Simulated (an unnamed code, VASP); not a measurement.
## CdTeH2 in VASP and in the unnamed code

```xyz
4
Lattice="4.6795 0.0000 0.0000 -2.3398 4.0526 0.0000 0.0000 0.0000 18.5299" Properties=species:S:1:pos:R:3 pbc="T T T"
Cd    0.0000    2.7017    4.5299
Te    2.3398    1.3509    4.0000
H    -0.2815    0.1625    6.2599
H     0.2815   -0.1625    6.2599
```

Alike in both runs: task single point; functional PBE; dispersion D3(BJ); k mesh 6 × 6 × 1; occupations gaussian, width 0.05 eV; no spin polarisation.

|  | VASP | unnamed code |
| --- | --- | --- |
| version | VASP 6.6.1 | unnamed code |
| potentials or method | VASP PAW PBE potentials, release 64 (Cd, Te, H), cutoff 400 eV | scalar-relativistic, plane waves, PAW |
| valence electrons in the cell | 20 | 38 |

The unnamed code gave:

| Quantity | Value |
| --- | --- |
| gap on the k mesh at the Fermi level (eV) | 1.38 |
| least direct gap on the mesh (eV) | 1.38 |
| rms of the force components (eV/Å) | 1.983 |

**Question.** What did VASP give for the same quantities?

**Answer.** gap on the k mesh at the Fermi level (eV): 1.37; least direct gap on the mesh (eV): 1.37; rms of the force components (eV/Å): 1.993.

Atom by atom the forces differ by 0.010 eV/Å (rms over components). VASP's potentials hold 20 valence electrons a cell and the unnamed code's 38, so a difference there can come from the potentials and not from the codes.

Spin-orbit coupling is off throughout.

Run times:

|  | VASP | unnamed code |
| --- | --- | --- |
| wall time | not given | 12 s |
| run on | 1 core | 1 thread |
| processor | AMD EPYC 9R45 (Zen 5) | Intel Xeon Platinum 8259CL (Skylake/Cascade Lake) |
| launch command | `mpirun -np 1 vasp_std > vasp.out` | `dft run input.yaml --threads 1 --pin off --max-ram 3072MiB --backend cpu --events-out ev --progress --plain --runs-dir out` |

Each time is that of a single run on a shared host, so it is rough. A run may also have computed things that aren't shown. The unnamed code was a development build. These times show the scale of the cost.
